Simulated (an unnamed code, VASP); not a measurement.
Two plane-wave programs on SiC

```xyz
4
Lattice="3.0754 0.0231 0.0000 -1.5177 2.6518 0.0000 0.0000 0.0000 5.0481" Properties=species:S:1:pos:R:3 pbc="T T T"
Si    0.0127    1.7756   -0.0020
Si    1.5449    0.8993    2.5220
C     0.0069    1.7756    1.8951
C     1.5508    0.8992    4.4191
```

Change from the starting cell: shear_xy strain +1.5%.

Alike in both runs: task single point; functional HSE06; k mesh 6 × 6 × 4; no spin polarisation.

|  | VASP | unnamed code |
| --- | --- | --- |
| version | VASP 6.6.1 | unnamed code |
| potentials or method | VASP PAW PBE potentials, release 64 (Si, C) | plane waves, PAW |
| plane-wave cutoff (eV) | 520 | 420 |
| occupations | gaussian, width 0.01 eV | fixed |
| valence electrons in the cell | 16 | 16 |

The unnamed code gave:

```
gap on the k mesh at the Fermi level (eV)                     : 3.10
pressure (GPa)                                                : -1.2
traceless stress, the component that is largest in VASP (GPa) : -3.17
rms of the force components (eV/Å)                            : 0.011
```

Problem. What did VASP give for the same quantities?

Solution. gap on the k mesh at the Fermi level (eV): 3.10; pressure (GPa): -1.5; traceless stress, the component that is largest in VASP (GPa): -3.18; rms of the force components (eV/Å): 0.010.

Atom by atom the forces differ by 0.001 eV/Å (rms over components). The unnamed code's warnings: stress exchange threshold loose, stress scf threshold loose.

Time and hardware:

|  | VASP | unnamed code |
| --- | --- | --- |
| wall time | not given | 61 s |
| run on | 4 cores (one MPI rank each) | 2 threads |
| processor | Intel Xeon Platinum 8259CL (Skylake/Cascade Lake) | Arm Neoverse V1 |
| launch command | `mpirun -np 4 vasp_std > vasp.out` | `dft run input.yaml --threads 2 --pin off --max-ram 2211MiB --backend cpu --events-out ev --progress --plain --runs-dir out` |

Each time is that of a single run on a host shared with other jobs, which can slow it. A run may also have computed things that aren't shown. The unnamed code was a development build.
